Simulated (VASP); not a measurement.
# Ta3N (P4/mmm) in VASP: relaxation of cell and atoms with PBE

Aim: the relaxation of cell and atoms of Ta3N with PBE.

Program: VASP 6.6.1. These are calculated values, not measurements. Logs are shortened: lines on timing, memory, paths and dates and some standing lists are left out, and cuts for length are marked.

**1. The cell of the first run**

The structure is tetragonal, space group P4/mmm (No. 123). The conventional cell has a = 4.412 Å, b = 4.412 Å, c = 3.198 Å, α = 90.00°, β = 90.00°, γ = 90.00°. Ta (site symmetry mmm) has 10 Ta at 2.72 to 3.20 Å and 4 N at 2.72 Å within 3.6 Å. Within 3.6 Å of Ta (site symmetry 4/mmm) lie 10 Ta at 2.72 to 3.20 Å and 4 N at 3.12 Å. Within 3.6 Å of N (site symmetry 4/mmm) lie 12 Ta at 2.72 to 3.12 Å and 2 N at 3.20 Å.

**2. Relaxation of cell and atoms, PBE**

Input file INCAR:

```
PREC = Accurate
ENCUT = 600
EDIFF = 1E-7
ISMEAR = 0
SIGMA = 0.1
LREAL = False
LASPH = True
NELM = 120
ALGO = Normal
ISIF = 3
LWAVE = False
LCHARG = False
GGA = PE
IBRION = 2
NSW = 90
EDIFFG = -0.04
GGA_COMPAT = False
NELMIN = 4
```

Input file KPOINTS:

```
regular mesh
0
Gamma
  4 4 6
```

Input file POSCAR:

```
Ta3N
1.0
    4.4121224547      0.0000000000      0.0000000000
    0.0000000000      4.4121224547      0.0000000000
    0.0000000000      0.0000000000      3.1979559464
Ta N
3 1
Direct
    0.0000000000      0.5000000000      0.5000000000
    0.5000000000      0.0000000000      0.5000000000
    0.5000000000      0.5000000000      0.0000000000
    0.0000000000      0.0000000000      0.0000000000
```

Potentials or basis: VASP PAW PBE potentials, release 64 (Ta_pv, N).

Launch:

```console
$ cat potpaw_PBE.64/Ta_pv/POTCAR potpaw_PBE.64/N/POTCAR > POTCAR
$ mpirun -np 1 vasp_std > vasp.out
```

OUTCAR:

```text
PREC = Accurate
   ENCUT = 600
   EDIFF = 1E-7
   ISMEAR = 0
   LREAL = False
   LASPH = True
   NELM = 120
   ISIF = 3
   GGA = PE
   IBRION = 2
   NSW = 90
   EDIFFG = -0.04
   NELMIN = 4

 ion  position               nearest neighbor table
   1  0.000  0.500  0.500-   3 2.72   3 2.72   3 2.72   3 2.72   2 3.12   2 3.12   2 3.12   2 3.12

   2  0.500  0.000  0.500-   3 2.72   3 2.72   3 2.72   3 2.72   1 3.12   1 3.12   1 3.12   1 3.12

   3  0.500  0.500  0.000-   1 2.72   2 2.72   1 2.72   2 2.72   2 2.72   2 2.72   1 2.72   1 2.72

   4  0.000  0.000  0.000-

  LATTYP: Found a simple tetragonal cell.
 ALAT       =     4.4121224547
 C/A-ratio  =     0.7248112398

  Lattice vectors:

 A1 = (   4.4121224547,   0.0000000000,   0.0000000000)
 A2 = (   0.0000000000,   4.4121224547,   0.0000000000)
 A3 = (   0.0000000000,   0.0000000000,   3.1979559464)

Analysis of symmetry for initial positions (statically):
=====================================================================
 Subroutine PRICEL returns:
 Original cell was already a primitive cell.

 Routine SETGRP: Setting up the symmetry group for a
 simple tetragonal supercell.

 Subroutine GETGRP returns: Found 16 space group operations
 (whereof 16 operations were pure point group operations)
 out of a pool of 16 trial point group operations.

The static configuration has the point symmetry D_4h.

Analysis of symmetry for dynamics (positions and initial velocities):
=====================================================================
 Subroutine PRICEL returns:
 Original cell was already a primitive cell.

 Routine SETGRP: Setting up the symmetry group for a
 simple tetragonal supercell.

 Subroutine GETGRP returns: Found 16 space group operations
 (whereof 16 operations were pure point group operations)
 out of a pool of 16 trial point group operations.

The dynamic configuration has the point symmetry D_4h.

 Subroutine INISYM returns: Found 16 space group operations
 (whereof 16 operations are pure point group operations),
 and found     1 'primitive' translations

----------------------------------------------------------------------------------------

                                     Primitive cell

  volume of cell :      62.2540

  direct lattice vectors                    reciprocal lattice vectors
     4.412122455  0.000000000  0.000000000     0.226648288  0.000000000  0.000000000
     0.000000000  4.412122455  0.000000000     0.000000000  0.226648288  0.000000000
     0.000000000  0.000000000  3.197955946     0.000000000  0.000000000  0.312699742

  length of vectors
     4.412122455  4.412122455  3.197955946     0.226648288  0.226648288  0.312699742

  position of ions in fractional coordinates (direct lattice)
     0.000000000  0.500000000  0.500000000
     0.500000000  0.000000000  0.500000000
     0.500000000  0.500000000  0.000000000
     0.000000000  0.000000000  0.000000000

  ion indices of the primitive-cell ions
   primitive index   ion index
                 1           1
                 2           2
                 3           3
                 4           4

----------------------------------------------------------------------------------------

 KPOINTS: regular mesh

Automatic generation of k-mesh.
 Grid dimensions read from file:
 generate k-points for:    4    4    6

 Generating k-lattice:

  Cartesian coordinates                     Fractional coordinates (reciprocal lattice)
     0.056662072  0.000000000  0.000000000     0.250000000  0.000000000  0.000000000
     0.000000000  0.056662072  0.000000000     0.000000000  0.250000000  0.000000000
     0.000000000  0.000000000  0.052116624     0.000000000  0.000000000  0.166666667

  Length of vectors
     0.056662072  0.056662072  0.052116624

  Shift w.r.t. Gamma in fractional coordinates (k-lattice)
     0.000000000  0.000000000  0.000000000

 Subroutine IBZKPT returns following result:
 ===========================================

 Found     24 irreducible k-points:

 Following reciprocal coordinates:
            Coordinates               Weight
  0.000000  0.000000  0.000000      1.000000
  0.250000  0.000000  0.000000      4.000000
  0.500000  0.000000  0.000000      2.000000
  0.250000  0.250000  0.000000      4.000000
  0.500000  0.250000  0.000000      4.000000
  0.500000  0.500000  0.000000      1.000000
[... 16 lines left out ...]
  0.500000  0.250000  0.500000      4.000000
  0.500000  0.500000  0.500000      1.000000
   k-points           NKPTS =     24   k-points in BZ     NKDIM =     24   number of bands    NBANDS=     23
   number of dos      NEDOS =    301   number of ions     NIONS =      4
   total plane-waves  NPLWV =  36288
   dimension x,y,z NGX =    36 NGY =   36 NGZ =   28
   dimension x,y,z NGXF=    72 NGYF=   72 NGZF=   56
   ions per type =               3   1
   NGX,Y,Z   is equivalent  to a cutoff of  13.56, 13.56, 14.56 a.u.
   NGXF,Y,Z  is equivalent  to a cutoff of  27.13, 27.13, 29.11 a.u.
 SYSTEM =  unknown system
   PREC   = accura    normal or accurate (medium, high low for compatibility)
   ISTART =      0    job   : 0-new  1-cont  2-samecut
   ICHARG =      2    charge: 1-file 2-atom 10-const
   ISPIN  =      1    spin polarized calculation?
   LNONCOLLINEAR =      F non collinear calculations
   LSORBIT =      F    spin-orbit coupling
   LASPH  =      T    aspherical Exc in radial PAW
   ENCUT  =  600.0 eV  44.10 Ry    6.64 a.u.   8.81  8.81  6.39*2*pi/ulx,y,z
   NELM   =    120;   NELMIN=  4; NELMDL= -5     # of ELM steps
   EDIFF  = 0.1E-06   stopping-criterion for ELM
   LREAL  =      F    real-space projection
   EDIFFG = -.4E-01   stopping-criterion for IOM
   NSW    =     90    number of steps for IOM
   IBRION =      2    ionic relax: 0-MD 1-quasi-New 2-CG
   NFREE  =      1    steps in history (QN), initial steepest desc. (CG)
   ISIF   =      3    stress and relaxation
   ISYM   =      2    0-nonsym 1-usesym 2-fastsym
   POTIM  = 0.5000    time-step for ionic-motion
   TEBEG  =    0.0;   TEEND  =   0.0 temperature during run
   PSTRESS=    0.0 pullay stress
   NELECT =      38.0000    total number of electrons
   NUPDOWN=      -1.0000    fix difference up-down
   EMIN   =  10.00;   EMAX   =-10.00  energy-range for DOS
   EFERMI =   0.00;   METHOD = LEGACY
   ISMEAR =     0;   SIGMA  =   0.10  broadening in eV -4-tet -1-fermi 0-gaus
   EFERMI_NEDOS =   21; number of points for ismear=-14 and -15
   IALGO  =     38    algorithm
   IMIX   =      4    mixing-type and parameters
     AMIX     =   0.40;   BMIX     =  1.00
     AMIX_MAG =   1.60;   BMIX_MAG =  1.00
  volume/ion in A,a.u.               =      15.56       105.03
  Fermi-wavevector in a.u.,A,eV,Ry     =   1.388716  2.624293 26.239280  1.928533
  Thomas-Fermi vector in A             =   2.512816
   LORBIT       =      0    0 simple, 1 ext, 2 COOP (PROOUT), +10 PAW based schemes
   GGA     = PE    functional components
   LHFCALC =     F    Hartree Fock is set to
   AEXX    =    0.0000 exact exchange contribution
   IVDW    =     0    specifies the selected vdW correction
   LEPSILON=     F    determine dielectric tensor
   LRPA    =     F    only Hartree local field effects (RPA)
 conjugate gradient relaxation of ions
 non-spin polarized calculation
 Gauss-broadening in eV      SIGMA  =   0.10
  energy-cutoff  :      600.00
  volume of cell :       62.25
 maximum number of plane-waves:      2108
 NGX is ok and might be reduce to    36

--------------------------------------- Ionic step        1  -------------------------------------------

 number of electron      38.0000008 magnetization

 Free energy of the ion-electron system (eV)
  ---------------------------------------------------
  ext. energy  EPLUGINS =         0.00000000
  ---------------------------------------------------
  free energy    TOTEN  =       -40.73185438 eV

  energy without entropy =      -40.72294211  energy(sigma->0) =      -40.72739824

------------------------ aborting loop because EDIFF is reached ----------------------------------------

  FORCE on cell =-STRESS in cart. coord.  units (eV):
  Direction    XX          YY          ZZ          XY          YZ          ZX
  --------------------------------------------------------------------------------------
  -------------------------------------------------------------------------------------
  Total        0.1261572      0.1261572     -0.4828218      0.0000000      0.0000000      0.0000000
  in kB        3.2467972      3.2467972    -12.4259581      0.0000000      0.0000000      0.0000000
  external PRESSURE =      -1.9774546 kB  Pullay stress =       0.0000000 kB

 VOLUME and BASIS-vectors are now :
 -----------------------------------------------------------------------------
  energy-cutoff  :      600.00
  volume of cell :       62.25
      direct lattice vectors                 reciprocal lattice vectors
     4.412122455  0.000000000  0.000000000     0.226648288  0.000000000  0.000000000
     0.000000000  4.412122455  0.000000000     0.000000000  0.226648288  0.000000000
     0.000000000  0.000000000  3.197955946     0.000000000  0.000000000  0.312699742

 POSITION                                       TOTAL-FORCE (eV/Angst)
 -----------------------------------------------------------------------------------
      0.00000      2.20606      1.59898         0.000000      0.000000      0.000000
      2.20606      0.00000      1.59898         0.000000      0.000000      0.000000
      2.20606      2.20606      0.00000         0.000000      0.000000      0.000000
      0.00000      0.00000      0.00000         0.000000      0.000000      0.000000
 -----------------------------------------------------------------------------------
    total drift:                                0.000000      0.000000      0.000000

  FREE ENERGIE OF THE ION-ELECTRON SYSTEM (eV)
  ---------------------------------------------------
  free  energy   TOTEN  =       -40.7318543774 eV
[... 17 lines left out ...]
 VOLUME and BASIS-vectors are now :
 -----------------------------------------------------------------------------
  energy-cutoff  :      600.00
  volume of cell :       62.08
      direct lattice vectors                 reciprocal lattice vectors
     4.418835675  0.000000000  0.000000000     0.226303957  0.000000000  0.000000000
     0.000000000  4.418835675  0.000000000     0.000000000  0.226303957  0.000000000
     0.000000000  0.000000000  3.179333764     0.000000000  0.000000000  0.314531306

 POSITION                                       TOTAL-FORCE (eV/Angst)
 -----------------------------------------------------------------------------------
      0.00000      2.20942      1.58967         0.000000      0.000000      0.000000
      2.20942      0.00000      1.58967         0.000000      0.000000      0.000000
      2.20942      2.20942      0.00000         0.000000      0.000000      0.000000
      0.00000      0.00000      0.00000         0.000000      0.000000      0.000000
 -----------------------------------------------------------------------------------
    total drift:                                0.000000      0.000000      0.000000

  FREE ENERGIE OF THE ION-ELECTRON SYSTEM (eV)
  ---------------------------------------------------
  free  energy   TOTEN  =       -40.7331355106 eV

  energy  without entropy=      -40.7243949325  energy(sigma->0) =      -40.72876522

--------------------------------------- Ionic step        3  -------------------------------------------

 number of electron      38.0000006 magnetization

 Free energy of the ion-electron system (eV)
  ---------------------------------------------------
  ext. energy  EPLUGINS =         0.00000000
  ---------------------------------------------------
  free energy    TOTEN  =       -40.73319561 eV

  energy without entropy =      -40.72442902  energy(sigma->0) =      -40.72881232

 E-fermi :   5.9248     XC(G=0): -12.4701

 val. band max:        5.8811043967   @ k =   0.5000   0.0000   0.3333
 cond. band min:       5.9302465134   @ k =   0.5000   0.0000   0.5000
 fundamental gap:      0.0491421167
 Fermi energy:         5.9247688352

 k-point     1 :       0.0000    0.0000    0.0000
  band No.  band energies     occupation
      1     -29.0498      2.00000
      2     -29.0498      2.00000
      3     -28.6318      2.00000
      4     -28.6318      2.00000
      5     -28.5749      2.00000
      6     -28.3372      2.00000
[... 15 lines left out ...]
     22       8.5399      0.00000
     23       8.5399      0.00000

 k-point     2 :       0.2500    0.0000    0.0000
  band No.  band energies     occupation
      1     -28.9922      2.00000
      2     -28.9318      2.00000
      3     -28.6924      2.00000
      4     -28.5853      2.00000
      5     -28.5283      2.00000
      6     -28.3491      2.00000
[... 600 lines left out ...]
 VOLUME and BASIS-vectors are now :
 -----------------------------------------------------------------------------
  energy-cutoff  :      600.00
  volume of cell :       62.11
      direct lattice vectors                 reciprocal lattice vectors
     4.417676814  0.000000000  0.000000000     0.226363322  0.000000000  0.000000000
     0.000000000  4.417676814  0.000000000     0.000000000  0.226363322  0.000000000
     0.000000000  0.000000000  3.182548395     0.000000000  0.000000000  0.314213604

 POSITION                                       TOTAL-FORCE (eV/Angst)
 -----------------------------------------------------------------------------------
      0.00000      2.20884      1.59127         0.000000      0.000000      0.000000
      2.20884      0.00000      1.59127         0.000000      0.000000      0.000000
      2.20884      2.20884      0.00000         0.000000      0.000000      0.000000
      0.00000      0.00000      0.00000         0.000000      0.000000      0.000000
 -----------------------------------------------------------------------------------
    total drift:                                0.000000      0.000000      0.000000

  FREE ENERGIE OF THE ION-ELECTRON SYSTEM (eV)
  ---------------------------------------------------
  free  energy   TOTEN  =       -40.7331956133 eV

  energy  without entropy=      -40.7244290187  energy(sigma->0) =      -40.72881232

 reached required accuracy - stopping structural energy minimisation
```

It took 65 s on 1 thread of Intel Xeon (Emerald Rapids), shared host; peak memory 0.21 GiB.

Results:

| Quantity | Value |
| --- | --- |
| Free energy | -40.7332 eV |
| Relaxed volume | 15.53 Å³/atom |
| Relaxed cell | a = 4.418 Å, b = 4.418 Å, c = 3.183 Å, α = 90.00°, β = 90.00°, γ = 90.00° |
| Space group after relaxing (to 0.1 Å) | P4/mmm (No. 123) |
| Energy gained by relaxing | 0.3 meV/atom |
| Ionic steps | 3 |
| Pressure after relaxing | 0.2 GPa |
| Band gap on the k mesh | zero (bands 19 and 20 overlap by 1.12 eV) |

Stress tensor (GPa, compression positive):
```
0.25 0.00 0.00
0.00 0.25 0.00
0.00 0.00 0.13
```

Step by step:
| step | energy change (eV) | largest force (eV/Å) | pressure (GPa) | volume (Å³) |
| --- | --- | --- | --- | --- |
| 1 | 0.0000 | 0.0000 | -0.20 | 62.25 |
| 2 | -0.0013 | 0.0000 | 0.30 | 62.08 |
| 3 | -0.0013 | 0.0000 | 0.21 | 62.11 |

Final structure:
```
Ta N
1.0
     4.41768    0.00000    0.00000
     0.00000    4.41768    0.00000
     0.00000    0.00000    3.18255
Ta N
3 1
Cartesian
  0.0000 2.2088 1.5913
  2.2088 0.0000 1.5913
  2.2088 2.2088 0.0000
  0.0000 0.0000 0.0000
```

Levels at points of the mesh, in eV from the Fermi level:
| k point | band 16 | band 17 | band 18 | band 19 | band 20 | band 21 | band 22 | band 23 |
| --- | --- | --- | --- | --- | --- | --- | --- | --- |
| (0.00, 0.00, 0.00) | -3.24 | -1.64 | -1.64 | -1.50 | -0.53 | 2.09 | 2.62 | 2.62 |
| (0.50, 0.00, 0.00) | -1.84 | -1.38 | -0.72 | -0.30 | 0.40 | 1.27 | 1.39 | 1.64 |
| (0.50, 0.50, 0.00) | -1.70 | -0.34 | -0.34 | 0.14 | 0.26 | 0.80 | 1.17 | 1.98 |
| (0.00, 0.00, 0.50) | -0.90 | -0.50 | -0.50 | -0.08 | 0.33 | 0.33 | 0.89 | 3.21 |
| (0.50, 0.00, 0.50) | -1.98 | -1.64 | -0.49 | 0.01 | 0.71 | 1.06 | 1.44 | 2.28 |
| (0.50, 0.50, 0.50) | -3.14 | -2.33 | -1.35 | 0.10 | 0.10 | 1.49 | 2.17 | 4.81 |

Caveat: spin-orbit coupling is left out, which moves the levels of the heavy elements.

The gap in the log of VASP goes by the Fermi energy; the results here count the filled bands.